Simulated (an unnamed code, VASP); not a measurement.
CsGeBr3: VASP beside the unnamed code

```
Cs Ge Br
1.0
     5.09066    0.00000    0.00000
     0.00000    5.09066    0.00000
     0.00000    0.00000    5.31199
Cs Ge Br
1 1 3
Direct
  0.00000 0.00000 0.00000
  0.50000 0.50000 0.50000
  0.50000 0.50000 0.00000
  0.50000 0.00000 0.50000
  0.00000 0.50000 0.50000
```

Change from the starting cell: strain -0.080 along x and y, -0.040 along z, atoms carried along.

Alike in both runs: task single point; functional LDA; k mesh 6 × 6 × 6; occupations gaussian, width 0.05 eV; no spin polarisation.

```csv
,VASP,unnamed code
version,VASP 6.6.1,unnamed code
potentials or method,"VASP PAW LDA potentials, release 64 (Cs_sv, Ge_d, Br)","scalar-relativistic, plane waves, PAW"
plane-wave cutoff (eV),520,420
valence electrons in the cell,44,44
```

VASP gave:

| Quantity | Value |
| --- | --- |
| gap on the k mesh at the Fermi level (eV) | 0.25 |
| least direct gap on the mesh (eV) | 0.43 |
| pressure (GPa) | 5.5 |
| traceless stress, the component that is largest in VASP (GPa) | -2.54 |

Task: Which values does the unnamed code return?

Result: gap on the k mesh at the Fermi level (eV): 0.25; least direct gap on the mesh (eV): 0.44; pressure (GPa): 5.4; traceless stress, the component that is largest in VASP (GPa): -2.51.

LDA's correlation is that of Perdew and Zunger in VASP and of Perdew and Wang (1992) in the unnamed code.

Spin-orbit coupling is off throughout.
